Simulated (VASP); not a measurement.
# GeSb3O2 (P4mm) in VASP: relaxation of cell and atoms with PBE

Aim: the relaxation of cell and atoms of GeSb3O2 with PBE.

Everything below comes from runs of VASP 6.6.1. Logs are shortened: lines on timing, memory, paths and dates and some standing lists are left out, and cuts for length are marked.

## Step 1: The cell of the first run

Symmetry: P4mm, No. 99, tetragonal system. The conventional cell has a = 3.249 Å, b = 3.249 Å, c = 11.794 Å, α = 90.00°, β = 90.00°, γ = 90.00°. Ge (site symmetry 4mm) has 4 O at 2.32 Å and 1 Sb at 2.82 Å within 3.1 Å. Sb (site symmetry 4mm) has 4 O at 2.32 Å and 5 Sb at 3.12 to 3.25 Å within 3.3 Å. Sb (site symmetry 4mm) has 1 O at 2.22 Å within 2.9 Å. Sb (site symmetry 4mm) has 1 Ge at 2.82 Å and 4 Sb at 3.25 Å and 1 O at 3.60 Å within 3.7 Å. O (site symmetry 4mm) has 1 Sb at 2.22 Å and 4 Ge at 2.32 Å within 2.9 Å. Within 3.1 Å of O (site symmetry 4mm) lie 4 Sb at 2.32 Å.

The cell was generated, and may not be a known phase.

## Step 2: Relaxation of cell and atoms, PBE

Contents of INCAR:

```
PREC = Accurate ; ENCUT = 600
EDIFF = 1E-7 ; ISMEAR = 0
SIGMA = 0.1 ; LREAL = False
LASPH = True ; NELM = 60
ALGO = Normal ; ISIF = 3
LWAVE = False ; LCHARG = False
GGA = PE ; IBRION = 2
NSW = 100 ; EDIFFG = -0.01
```

Contents of KPOINTS:

```
regular mesh
0
Gamma
  12 12 4
```

Contents of POSCAR:

```
GeSb3O2
1.0
    3.2493234990      0.0000000000      0.0000000000
    0.0000000000      3.2493234990      0.0000000000
    0.0000000000      0.0000000000     11.7943469533
Ge Sb O
1 3 2
Direct
    0.5000000000      0.5000000000      0.0926740121
    0.0000000000      0.0000000000      0.5742997522
    0.0000000000      0.0000000000      0.3101358020
    0.5000000000      0.5000000000      0.8533040556
    0.0000000000      0.0000000000      0.1214957708
    0.5000000000      0.5000000000      0.5480895673
```

Potentials or basis: VASP PAW PBE potentials, release 64 (Ge_d, Sb, O).

Command:

```
$ cat potpaw_PBE.64/Ge_d/POTCAR potpaw_PBE.64/Sb/POTCAR potpaw_PBE.64/O/POTCAR > POTCAR
$ mpirun -np 1 vasp_std > vasp.out
```

OUTCAR:

```text
PREC = Accurate
   ENCUT = 600
   EDIFF = 1E-7
   ISMEAR = 0
   LREAL = False
   LASPH = True
   NELM = 60
   ISIF = 3
   GGA = PE
   IBRION = 2
   NSW = 100
   EDIFFG = -0.01

 ion  position               nearest neighbor table
   1  0.500  0.500  0.093-   5 2.32   5 2.32   5 2.32   5 2.32   4 2.82
   2  0.000  0.000  0.574-   6 2.32   6 2.32   6 2.32   6 2.32   3 3.12
   3  0.000  0.000  0.310-   5 2.22   2 3.12
   4  0.500  0.500  0.853-   1 2.82
   5  0.000  0.000  0.121-   3 2.22   1 2.32   1 2.32   1 2.32   1 2.32
   6  0.500  0.500  0.548-   2 2.32   2 2.32   2 2.32   2 2.32

  LATTYP: Found a simple tetragonal cell.
 ALAT       =     3.2493234990
 C/A-ratio  =     3.6297853867

  Lattice vectors:

 A1 = (   3.2493234990,   0.0000000000,   0.0000000000)
 A2 = (   0.0000000000,   3.2493234990,   0.0000000000)
 A3 = (   0.0000000000,   0.0000000000,  11.7943469533)

Analysis of symmetry for initial positions (statically):
=====================================================================
 Subroutine PRICEL returns:
 Original cell was already a primitive cell.

 Routine SETGRP: Setting up the symmetry group for a
 simple tetragonal supercell.

 Subroutine GETGRP returns: Found  8 space group operations
 (whereof  8 operations were pure point group operations)
 out of a pool of 16 trial point group operations.

The static configuration has the point symmetry C_4v.

Analysis of symmetry for dynamics (positions and initial velocities):
=====================================================================
 Subroutine PRICEL returns:
 Original cell was already a primitive cell.

 Routine SETGRP: Setting up the symmetry group for a
 simple tetragonal supercell.

 Subroutine GETGRP returns: Found  8 space group operations
 (whereof  8 operations were pure point group operations)
 out of a pool of 16 trial point group operations.

The dynamic configuration has the point symmetry C_4v.

 Subroutine INISYM returns: Found  8 space group operations
 (whereof  8 operations are pure point group operations),
 and found     1 'primitive' translations

----------------------------------------------------------------------------------------

                                     Primitive cell

  volume of cell :     124.5259

  direct lattice vectors                    reciprocal lattice vectors
     3.249323499  0.000000000  0.000000000     0.307756368  0.000000000  0.000000000
     0.000000000  3.249323499  0.000000000     0.000000000  0.307756368  0.000000000
     0.000000000  0.000000000 11.794346953     0.000000000  0.000000000  0.084786381

  length of vectors
     3.249323499  3.249323499 11.794346953     0.307756368  0.307756368  0.084786381

  position of ions in fractional coordinates (direct lattice)
     0.500000000  0.500000000  0.092674012
     0.000000000  0.000000000  0.574299752
     0.000000000  0.000000000  0.310135802
     0.500000000  0.500000000  0.853304056
     0.000000000  0.000000000  0.121495771
     0.500000000  0.500000000  0.548089567

  ion indices of the primitive-cell ions
   primitive index   ion index
                 1           1
                 2           2
                 3           3
                 4           4
                 5           5
                 6           6

----------------------------------------------------------------------------------------

 KPOINTS: regular mesh

Automatic generation of k-mesh.
 Grid dimensions read from file:
 generate k-points for:   12   12    4

 Generating k-lattice:

  Cartesian coordinates                     Fractional coordinates (reciprocal lattice)
     0.025646364  0.000000000  0.000000000     0.083333333  0.000000000  0.000000000
     0.000000000  0.025646364  0.000000000     0.000000000  0.083333333  0.000000000
     0.000000000  0.000000000  0.021196595     0.000000000  0.000000000  0.250000000

  Length of vectors
     0.025646364  0.025646364  0.021196595

  Shift w.r.t. Gamma in fractional coordinates (k-lattice)
     0.000000000  0.000000000  0.000000000

 Subroutine IBZKPT returns following result:
 ===========================================

 Found     84 irreducible k-points:

 Following reciprocal coordinates:
            Coordinates               Weight
  0.000000  0.000000  0.000000      1.000000
  0.083333  0.000000  0.000000      4.000000
  0.166667  0.000000  0.000000      4.000000
  0.250000  0.000000  0.000000      4.000000
  0.333333  0.000000  0.000000      4.000000
  0.416667  0.000000  0.000000      4.000000
[... 16 lines left out ...]
  0.333333  0.333333  0.000000      4.000000
  0.416667  0.333333  0.000000      8.000000
 [... further k-points ...]
   k-points           NKPTS =     84   k-points in BZ     NKDIM =     84   number of bands    NBANDS=     24
   number of dos      NEDOS =    301   number of ions     NIONS =      6
   total plane-waves  NPLWV =  75264
   dimension x,y,z NGX =    28 NGY =   28 NGZ =   96
   dimension x,y,z NGXF=    56 NGYF=   56 NGZF=  192
   ions per type =               1   3   2
   NGX,Y,Z   is equivalent  to a cutoff of  14.33, 14.33, 13.53 a.u.
   NGXF,Y,Z  is equivalent  to a cutoff of  28.65, 28.65, 27.06 a.u.
 SYSTEM =  unknown system
   PREC   = accura    normal or accurate (medium, high low for compatibility)
   ISTART =      0    job   : 0-new  1-cont  2-samecut
   ICHARG =      2    charge: 1-file 2-atom 10-const
   ISPIN  =      1    spin polarized calculation?
   LNONCOLLINEAR =      F non collinear calculations
   LSORBIT =      F    spin-orbit coupling
   LASPH  =      T    aspherical Exc in radial PAW
   ENCUT  =  600.0 eV  44.10 Ry    6.64 a.u.   6.49  6.49 23.56*2*pi/ulx,y,z
   NELM   =     60;   NELMIN=  2; NELMDL= -5     # of ELM steps
   EDIFF  = 0.1E-06   stopping-criterion for ELM
   LREAL  =      F    real-space projection
   EDIFFG = -.1E-01   stopping-criterion for IOM
   NSW    =    100    number of steps for IOM
   IBRION =      2    ionic relax: 0-MD 1-quasi-New 2-CG
   NFREE  =      1    steps in history (QN), initial steepest desc. (CG)
   ISIF   =      3    stress and relaxation
   ISYM   =      2    0-nonsym 1-usesym 2-fastsym
   POTIM  = 0.5000    time-step for ionic-motion
   TEBEG  =    0.0;   TEEND  =   0.0 temperature during run
   PSTRESS=    0.0 pullay stress
   NELECT =      41.0000    total number of electrons
   NUPDOWN=      -1.0000    fix difference up-down
   EMIN   =  10.00;   EMAX   =-10.00  energy-range for DOS
   EFERMI =   0.00;   METHOD = LEGACY
   ISMEAR =     0;   SIGMA  =   0.10  broadening in eV -4-tet -1-fermi 0-gaus
   EFERMI_NEDOS =   21; number of points for ismear=-14 and -15
   IALGO  =     38    algorithm
   IMIX   =      4    mixing-type and parameters
     AMIX     =   0.40;   BMIX     =  1.00
     AMIX_MAG =   1.60;   BMIX_MAG =  1.00
  volume/ion in A,a.u.               =      20.75       140.06
  Fermi-wavevector in a.u.,A,eV,Ry     =   1.130445  2.136232 17.386972  1.277906
  Thomas-Fermi vector in A             =   2.267142
   LORBIT       =      0    0 simple, 1 ext, 2 COOP (PROOUT), +10 PAW based schemes
   GGA     = PE    functional components
   LHFCALC =     F    Hartree Fock is set to
   AEXX    =    0.0000 exact exchange contribution
   IVDW    =     0    specifies the selected vdW correction
   LEPSILON=     F    determine dielectric tensor
   LRPA    =     F    only Hartree local field effects (RPA)
 conjugate gradient relaxation of ions
 non-spin polarized calculation
 Gauss-broadening in eV      SIGMA  =   0.10
  energy-cutoff  :      600.00
  volume of cell :      124.53
 maximum number of plane-waves:      4223
 NGX is ok and might be reduce to    28

--------------------------------------- Ionic step        1  -------------------------------------------

 number of electron      41.0000009 magnetization

 Free energy of the ion-electron system (eV)
  ---------------------------------------------------
  ext. energy  EPLUGINS =         0.00000000
  ---------------------------------------------------
  free energy    TOTEN  =       -28.65951252 eV

  energy without entropy =      -28.65068597  energy(sigma->0) =      -28.65509924

------------------------ aborting loop because EDIFF is reached ----------------------------------------

  FORCE on cell =-STRESS in cart. coord.  units (eV):
  Direction    XX          YY          ZZ          XY          YZ          ZX
  --------------------------------------------------------------------------------------
  -------------------------------------------------------------------------------------
  Total       -0.8039326     -0.8039326     -0.3606003      0.0000000     -0.0000000      0.0000000
  in kB      -10.3435689    -10.3435689     -4.6395605      0.0000000     -0.0000000      0.0000000
  external PRESSURE =      -8.4422327 kB  Pullay stress =       0.0000000 kB
[... 101 lines left out ...]
  FREE ENERGIE OF THE ION-ELECTRON SYSTEM (eV)
  ---------------------------------------------------
  free  energy   TOTEN  =       -28.6637882525 eV

  energy  without entropy=      -28.6552512767  energy(sigma->0) =      -28.65951976

[... ionic steps 4 to 9 ...]

--------------------------------------- Ionic step       10  -------------------------------------------

 number of electron      41.0000008 magnetization

------------------------ aborting loop because EDIFF is reached ----------------------------------------

  FORCE on cell =-STRESS in cart. coord.  units (eV):
  Direction    XX          YY          ZZ          XY          YZ          ZX
  --------------------------------------------------------------------------------------
  -------------------------------------------------------------------------------------
  Total        0.0205628      0.0205628      0.0579982      0.0000000     -0.0000000      0.0000000
  in kB        0.2694193      0.2694193      0.7599083      0.0000000     -0.0000000      0.0000000
  external PRESSURE =       0.4329157 kB  Pullay stress =       0.0000000 kB
[... 65 lines left out ...]
  energy  without entropy=      -28.6584971477  energy(sigma->0) =      -28.66290569

--------------------------------------- Ionic step       12  -------------------------------------------

 number of electron      41.0000008 magnetization

 Free energy of the ion-electron system (eV)
  ---------------------------------------------------
  ext. energy  EPLUGINS =         0.00000000
  ---------------------------------------------------
  free energy    TOTEN  =       -28.66732074 eV

  energy without entropy =      -28.65849315  energy(sigma->0) =      -28.66290695

 E-fermi :   6.7403     XC(G=0): -10.1417

 val. band max:        6.7151181703   @ k =   0.3333   0.0000   0.0000
 cond. band min:       6.7492226534   @ k =   0.0833   0.0000   0.5000
 fundamental gap:      0.0341044831
 Fermi energy:         6.7402524053

 k-point     1 :       0.0000    0.0000    0.0000
  band No.  band energies     occupation
      1     -18.0968      2.00000
      2     -18.0417      2.00000
      3     -17.9911      2.00000
      4     -17.9752      2.00000
      5     -17.9752      2.00000
      6     -12.8917      2.00000
[... 637 lines left out ...]
     23       7.0670      0.00000
     24       9.1527      0.00000

 [... further k-points ...]
[... 5 lines left out ...]
  --------------------------------------------------------------------------------------
  -------------------------------------------------------------------------------------
  Total        0.0097732      0.0097732     -0.0068075      0.0000000     -0.0000000      0.0000000
  in kB        0.1279943      0.1279943     -0.0891536      0.0000000     -0.0000000      0.0000000
  external PRESSURE =       0.0556117 kB  Pullay stress =       0.0000000 kB
[... 21 lines left out ...]
  FREE ENERGIE OF THE ION-ELECTRON SYSTEM (eV)
  ---------------------------------------------------
  free  energy   TOTEN  =       -28.6673207411 eV

  energy  without entropy=      -28.6584931524  energy(sigma->0) =      -28.66290695

 reached required accuracy - stopping structural energy minimisation
```

Run time: 16 min. Hardware: 1 thread of Intel Xeon 6975P-C (Granite Rapids), shared host; peak memory 0.51 GiB.

Results:

| Quantity | Value |
| --- | --- |
| Free energy | -28.6673 eV |
| Relaxed volume | 20.39 Å³/atom |
| Relaxed cell | a = 3.230 Å, b = 3.230 Å, c = 11.726 Å, α = 90.00°, β = 90.00°, γ = 90.00° |
| Space group after relaxing (to 0.1 Å) | P4mm (No. 99) |
| Energy gained by relaxing | 1.3 meV/atom |
| Ionic steps | 12 |
| Pressure after relaxing | 0.0 GPa |
| Largest force after relaxing | 0.007 eV/Å |
| Band gap on the k mesh | zero (an odd number of electrons rules out a gap without spin polarisation) |

Forces on the atoms (eV/Å):
```
Ge   0.000  0.000 -0.001
Sb   0.000  0.000 -0.001
Sb   0.000  0.000  0.005
Sb   0.000  0.000 -0.007
O    0.000  0.000 -0.003
O    0.000  0.000  0.007
```

Step by step:
```tsv
step	energy change (eV)	largest force (eV/Å)	pressure (GPa)	volume (Å³)
1	0.0000	0.0738	-0.84	124.53
2	-0.0036	0.1478	0.39	122.56
3	-0.0043	0.1271	0.04	123.11
4	-0.0053	0.0950	0.04	123.00
5	-0.0068	0.0376	0.00	122.68
6	-0.0069	0.0499	0.02	122.59
7	-0.0073	0.0350	-0.06	122.60
8	-0.0075	0.0322	-0.13	122.61
9	-0.0077	0.0252	-0.04	122.43
10	-0.0078	0.0191	0.04	122.28
11	-0.0078	0.0111	0.02	122.32
12	-0.0078	0.0073	0.01	122.34
```

Final structure:
```yaml
crystal:
  lattice:
    - [3.22995, 0.00000, 0.00000]
    - [0.00000, 3.22995, 0.00000]
    - [0.00000, 0.00000, 11.72639]
  atoms:
    - { symbol: Ge, position: [0.50000, 0.50000, 0.09227] }
    - { symbol: Sb, position: [0.00000, 0.00000, 0.57572] }
    - { symbol: Sb, position: [0.00000, 0.00000, 0.31312] }
    - { symbol: Sb, position: [0.50000, 0.50000, 0.85127] }
    - { symbol: O, position: [0.00000, 0.00000, 0.12175] }
    - { symbol: O, position: [0.50000, 0.50000, 0.54586] }
```

Levels at points of the mesh, in eV from the Fermi level:
| k point | band 17 | band 18 | band 19 | band 20 | band 21 | band 22 | band 23 | band 24 |
| --- | --- | --- | --- | --- | --- | --- | --- | --- |
| (0.00, 0.00, 0.00) | -3.65 | -2.11 | 0.35 | 1.45 | 3.49 | 3.49 | 3.64 | 3.64 |
| (0.50, 0.00, 0.00) | -3.52 | -1.89 | -1.58 | -0.44 | -0.43 | 0.79 | 1.01 | 3.30 |
| (0.50, 0.50, 0.00) | -3.33 | -2.43 | -2.43 | -2.08 | -2.08 | -0.14 | 0.41 | 3.16 |
| (0.00, 0.00, 0.50) | -3.78 | -2.08 | 0.11 | 2.53 | 3.34 | 3.48 | 3.48 | 3.65 |
| (0.50, 0.00, 0.50) | -3.48 | -2.29 | -1.91 | -0.46 | -0.33 | 0.99 | 1.38 | 2.99 |
| (0.50, 0.50, 0.50) | -3.35 | -2.36 | -2.36 | -2.16 | -2.16 | -0.08 | 0.48 | 3.18 |

Caveat: spin-orbit coupling is left out, which moves the levels of the heavy elements; an odd number of electrons without spin polarisation forces a metal; a magnetic or distorted state may lie lower.

The gap in the log of VASP goes by the Fermi energy; the results here count the filled bands.